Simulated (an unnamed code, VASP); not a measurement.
**Two plane-wave programs on P**

File INCAR:

```
SYSTEM = P
PREC     = Accurate       ! precision mode
ENCUT    = 520            ! plane-wave cutoff, eV
EDIFF    = 1E-6           ! SCF threshold, eV
ISMEAR   = 0              ! smearing method
SIGMA    = 0.05           ! smearing width, eV
LREAL    = .False.        ! projectors in reciprocal space
LASPH    = .True.         ! aspherical terms in the spheres
NELM     = 100            ! most SCF steps
ALGO     = Normal         ! electronic algorithm
ISIF     = 2              ! what is computed and relaxed
LWAVE    = .False.        ! write WAVECAR
LCHARG   = .True.         ! write CHGCAR
GGA      = CA             ! functional
LELF     = .True.         ! ELF
LVHAR    = .True.       
NBANDS   = 18             ! bands
```

The input KPOINTS:

```
Automatic mesh
0
Gamma
  8 1 6
  0 0 0
```

The input POSCAR:

```
P
1.0
    3.2837277200      0.0000000000      0.0000000000
    0.0000000000     34.8570309900      0.0000000000
    0.0000000000      0.0000000000      4.6320847100
P
4
Direct
    0.0682229727      0.9702614300      0.5490749315
    0.0000000000      0.0297385700      0.4078492800
    0.5000000000      0.0297385700      0.0921507200
    0.5000000000      0.9702614300      0.9078492800
```

Input for the unnamed code:

```yaml
crystal:
  lattice:
    - [3.28372772, 0.0, 0.0]
    - [0.0, 34.85703099, 0.0]
    - [0.0, 0.0, 4.63208471]
  atoms:
    - { symbol: P, position: [0.0682229727, 0.97026143, 0.5490749315] }
    - { symbol: P, position: [0.0, 0.02973857, 0.40784928] }
    - { symbol: P, position: [0.5, 0.02973857, 0.09215072] }
    - { symbol: P, position: [0.5, 0.97026143, 0.90784928] }
basis:
  ecutwfc: 420
kpoints:
  mp_grid: { grid: [8, 1, 6] }
hamiltonian:
  xc: lda
scf:
  occupations: { method: gaussian, width: 0.05 }
output:
  forces: true
  stress: true
  eigenvalues: true
```

Alike in both runs: task single point; functional LDA; k mesh 8 × 1 × 6; occupations gaussian, width 0.05 eV; no spin polarisation.

|  | VASP | unnamed code |
| --- | --- | --- |
| version | VASP 6.6.1 | unnamed code |
| potentials or method | VASP PAW LDA potentials, release 64 (P) | scalar-relativistic, plane waves, PAW |
| plane-wave cutoff (eV) | 520 | 420 |
| valence electrons in the cell | 20 | 20 |

|  | VASP | unnamed code | unnamed code less VASP |
| --- | --- | --- | --- |
| gap on the k mesh at the Fermi level (eV) | 0.71 | 0.70 | -0.013 |
| least direct gap on the mesh (eV) | 1.11 | 1.10 | -0.014 |
| rms of the force components (eV/Å) | 0.770 | 0.769 | -0.0003 |

LDA's correlation is that of Perdew and Zunger in VASP and of Perdew and Wang (1992) in the unnamed code. Atom by atom the forces differ by 0.025 eV/Å (rms over components).

Time and hardware:

- unnamed code: 8.5 s of wall time on 2 threads of an Arm Neoverse V2, started by `dft run input.yaml --threads 2 --pin off --max-ram 5120MiB --backend cpu --events-out ev --progress --plain --runs-dir out`.

Each run was timed once on a host shared with other jobs, which can slow it. A time includes anything else that the run computed. The unnamed code was a development build. These times show the scale of the cost.
